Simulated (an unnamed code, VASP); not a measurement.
One calculation of MgC2, two programs

```
Mg C
1.0
     4.00277    0.00000    0.00000
     0.00000    4.00277    0.00000
     0.00000    0.00000    5.05272
Mg C
2 4
Direct
  0.00000 0.00000 0.50000
  0.50000 0.50000 0.00000
  0.38766 0.61235 0.50000
  0.61235 0.38766 0.50000
  0.88765 0.88765 0.00000
  0.11235 0.11235 0.00000
```

Alike in both runs: task single point; functional revPBE; dispersion D4; k mesh 7 × 7 × 6; occupations gaussian, width 0.01 eV; no spin polarisation.

|  | VASP | unnamed code |
| --- | --- | --- |
| version | VASP 6.6.1 | unnamed code |
| potentials or method | VASP PAW PBE potentials, release 64 (Mg_sv, C) | unnamed-code PAW |
| plane-wave cutoff (eV) | 840 | 420 |
| valence electrons in the cell | 36 | 36 |

VASP gave:

- gap on the k mesh at the Fermi level (eV): 2.67
- least direct gap on the mesh (eV): 3.00
- pressure (GPa): -6.5
- traceless stress, the component that is largest in VASP (GPa): 2.34
- rms of the force components (eV/Å): 0.369

**Question.** Estimate the unnamed code's values.

**Answer.** gap on the k mesh at the Fermi level (eV): 2.67; least direct gap on the mesh (eV): 3.00; pressure (GPa): -6.5; traceless stress, the component that is largest in VASP (GPa): 2.51; rms of the force components (eV/Å): 0.417.

VASP's potentials were made for PBE, not for revPBE. Atom by atom the forces differ by 0.048 eV/Å (rms over components).

Noted on the unnamed code's run: odd divisions of the mesh miss points on the zone boundary, where band edges often lie, so the gap on the mesh can be too wide.

How long it took:

- unnamed code: 2.9 s of wall time on 2 threads of an Intel Xeon Platinum 8259CL (Skylake/Cascade Lake), started by `dft run input.yaml --threads 2 --pin off --max-ram 5632MiB --backend cpu --events-out ev --progress --plain --runs-dir out`.

Each run was timed once on a shared host, so it is rough. A time includes anything else that the run computed. The unnamed code was a development build.
